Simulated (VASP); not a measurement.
**VO2: single point with PBE**

VO2:

```xyz
6
Lattice="4.6813 0.0000 0.0000 0.0000 4.6813 0.0000 0.0000 0.0000 2.8045" Properties=species:S:1:pos:R:3 pbc="T T T"
V     0.0000    0.0000    0.0000
V     2.3406    2.3406    1.4022
O     1.4081    1.4081    0.0000
O     0.9325    3.7487    1.4022
O     3.2732    3.2732    0.0000
O     3.7487    0.9325    1.4022
```

| Property | Result |
| --- | --- |
| Program | VASP 6.6.1 |
| Task | single point |
| Functional | PBE |
| Potentials or basis | VASP PAW PBE potentials, release 64 (V_sv, O) |
| Cutoff | 600 eV |
| k mesh | 6 × 6 × 10 |
| Occupations | gaussian, width 0.05 eV |
| Spin | no spin polarisation |
| Dipole correction | no |
| Further INCAR settings | ALGO = Normal; EDIFF = 1e-06; NBANDS = 34 |

| Property | Result |
| --- | --- |
| Pressure | -7.4 GPa |
| Largest force | 0.046 eV/Å |
| Band gap on the k mesh | zero (bands 25 and 26 overlap by 1.25 eV) |

Forces on the atoms (eV/Å):
```
V    0.000  0.000  0.000
V    0.000  0.000  0.000
O   -0.032 -0.032  0.000
O    0.032 -0.032  0.000
O    0.032  0.032  0.000
O   -0.032  0.032  0.000
```

Stress tensor (GPa, compression positive):
```
-7.63  0.00  0.00
 0.00 -7.63  0.00
 0.00  0.00 -7.05
```

Levels at points of the mesh, in eV from the Fermi level:
```
           k point  band 21  band 22  band 23  band 24  band 25  band 26  band 27  band 28  band 29  band 30
(0.00, 0.00, 0.00)    -2.18    -2.18    -2.16    -1.82    -0.65    -0.63     0.05     0.05     0.20     1.71
(0.50, 0.00, 0.00)    -3.04    -3.04    -2.43    -2.43    -0.05    -0.05     0.52     0.52     1.25     1.25
(0.50, 0.50, 0.00)    -2.95    -2.95    -2.72    -2.72    -0.70    -0.70     0.07     0.07     1.55     1.55
(0.00, 0.00, 0.50)    -3.85    -3.85    -3.30    -3.30     0.55     0.55     1.04     1.04     1.07     1.07
(0.50, 0.00, 0.50)    -3.85    -3.85    -2.68    -2.68    -0.50    -0.50     0.99     0.99     1.35     1.35
(0.50, 0.50, 0.50)    -2.96    -2.96    -2.50    -2.50     0.27     0.27     0.60     0.60     1.04     1.04
```

Run time: 3.6 min on 1 thread of Intel Xeon 8259CL, with other jobs on the host, peak memory 0.27 GiB.

Caveat: the cell stands under tension; the run has no spin polarisation; semilocal functionals often make such compounds metallic where correlation or magnetic order opens a gap, which also shifts bond lengths. With open d or f shells a metallic result of PBE can be an artefact of self-interaction; +U or a hybrid may open a gap.
